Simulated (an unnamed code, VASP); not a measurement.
# CdTe in VASP and in the unnamed code

```xyz
2
Lattice="0.0207 3.3220 3.3013 3.3220 0.0207 3.3013 3.3427 3.3427 0.0000" Properties=species:S:1:pos:R:3 pbc="T T T"
Cd    0.0000    0.0000    0.0075
Te    1.6713    1.6713    1.6431
```

Change from the starting cell: strained cell.

Alike in both runs: functional PBE; k mesh 8 × 8 × 8; occupations gaussian, width 0.02 eV; no spin polarisation.

The unnamed code relaxed the structure, and its values are those at the end. VASP's run is a single point on that final structure, the one shown.

```csv
,VASP,unnamed code
version,VASP 6.6.1,unnamed code
potentials or method,"VASP PAW PBE potentials, release 64 (Cd, Te), cutoff 500 eV","scalar-relativistic, plane waves, PAW"
valence electrons in the cell,18,36
```

```csv
,VASP,unnamed code,unnamed code less VASP
gap on the k mesh at the Fermi level (eV),0.54,0.55,+0.003
least direct gap on the mesh (eV),0.54,0.55,+0.003
pressure (GPa),-0.1,-0.2,-0.11
```

VASP's potentials hold 18 valence electrons a cell and the unnamed code's 36, so a difference there can come from the potentials and not from the codes. The unnamed code's warnings: stress scf threshold loose.

Spin-orbit coupling is off throughout.

Cost of the runs:

|  | VASP | unnamed code |
| --- | --- | --- |
| wall time | not given | 11 s |
| run on | 1 core | 4 threads |
| processor | Intel Xeon 8259CL | Intel Xeon Platinum 8259CL (Skylake/Cascade Lake) |
| launch command | `mpirun -np 1 vasp_std > vasp.out` | `dft run input.yaml --threads 4 --pin off --max-ram 8192MiB --backend cpu --events-out ev --progress --plain --runs-dir out` |

Each run was timed once on a shared host, so it is rough. The unnamed code's time covers its whole relaxation, of 4 steps. The unnamed code was a development build. These times show the scale of the cost.
